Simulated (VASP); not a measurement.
Write the native input for VASP 6.6.1 that does the following.

* Task: single point
* Functional: PBE
* Dispersion: D3(BJ)
* Potentials or basis: VASP PAW PBE potentials, release 64 (Mo_sv, Te)
* Cutoff: 400 eV
* k mesh: 6 × 6 × 1
* Occupations: gaussian, width 0.1 eV
* Spin: no spin polarisation
* Dipole correction: yes
* Further INCAR settings: ALGO = Normal; EDIFF = 1e-06; NBANDS = 20; NELMDL = -8

The structure of Te2Mo lies in POSCAR:

```
Te2Mo
1.0
    3.9704438400      0.0000000000      0.0000000000
   -1.9852219200      3.4385052297      0.0000000000
    0.0000000000      0.0000000000     32.0000000000
Mo Te
1 2
Direct
    0.0000000000      0.0000000000      0.5000000000
    0.3333333333      0.6666666667      0.5526183728
    0.6666666667      0.3333333333      0.4473816272
```

These files were run (other wordings do the same):

INCAR

```
ALGO = Normal
DIPOL = 0.5 0.5 0.500
EDIFF = 1E-6
ENCUT = 400
GGA = PE
GGA_COMPAT = F
IDIPOL = 3
ISIF = 2
ISMEAR = 0
IVDW = 12
LASPH = T
LCHARG = T
LDIPOL = T
LELF = T
LREAL = F
LVACPOTAV = T
LVHAR = T
LWAVE = F
NBANDS = 20
NELM = 120
NELMDL = -8
PREC = Accurate
SIGMA = 0.1
```

KPOINTS

```
k-points
0
Gamma
  6 6 1
```

Potentials or basis: VASP PAW PBE potentials, release 64 (Mo_sv, Te).

Command:

```bash
$ cat potpaw_PBE.64/Mo_sv/POTCAR potpaw_PBE.64/Te/POTCAR > POTCAR
$ mpirun -np 1 vasp_std > vasp.out
```

Results of the run:

* Largest force: 0.522 eV/Å
* Band gap on the k mesh: 0.10 eV (least direct gap 0.35 eV)
* Dispersion energy per atom: -0.368 eV
* Ionisation potential of the upper face: 4.78 eV

Caveat: spin-orbit coupling is left out, which moves the levels of the heavy elements.

Run time: 2.2 min on 1 thread of Intel(R) Xeon(R) Processor (Emerald Rapids) (shared host), peak memory 0.42 GiB.
